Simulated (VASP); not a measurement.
Ga2SiS, 4 atoms in the cell. Symmetry: Pmmm, No. 47, orthorhombic system. The conventional cell has a = 4.458 Å, b = 5.368 Å, c = 5.428 Å, α = 90.00°, β = 90.00°, γ = 90.00°. Ga (site symmetry m2m) has 2 Ga at 2.56 to 2.81 Å and 2 S at 3.00 Å within 3.4 Å. Within 2.9 Å of Si (site symmetry mmm) lie 2 S at 2.23 Å. S (site symmetry mmm) has 2 Si at 2.23 Å and 4 Ga at 3.00 Å within 3.1 Å. The cell was generated, and may not be a known phase.

| Property | Result |
| --- | --- |
| Program | VASP 6.6.1 |
| Task | single point |
| Functional | PBE |
| Potentials or basis | VASP PAW PBE potentials, release 64 (Ga_d, Si, S) |
| Cutoff | 500 eV |
| k mesh | 4 × 3 × 3 |
| Occupations | gaussian, width 0.15 eV |
| Spin | no spin polarisation |
| Dipole correction | no |
| Further INCAR settings | ALGO = Normal; EDIFF = 1e-06; NBANDS = 26 |

Potentials or basis: VASP PAW PBE potentials, release 64 (Ga_d, Si, S).

The run is started by

```bash
$ cat potpaw_PBE.64/Ga_d/POTCAR potpaw_PBE.64/Si/POTCAR potpaw_PBE.64/S/POTCAR > POTCAR
$ mpirun -np 1 vasp_std > vasp.out
```

Hardware: 1 thread of Intel(R) Xeon(R) Processor (Emerald Rapids), on a shared host.

Problem. How long does it take, and how much memory?

Solution. It took 35 s on 1 thread of Intel(R) Xeon(R) Processor (Emerald Rapids), on a shared host, peak memory 0.24 GiB. Counts: scf iterations 14, k points 12.
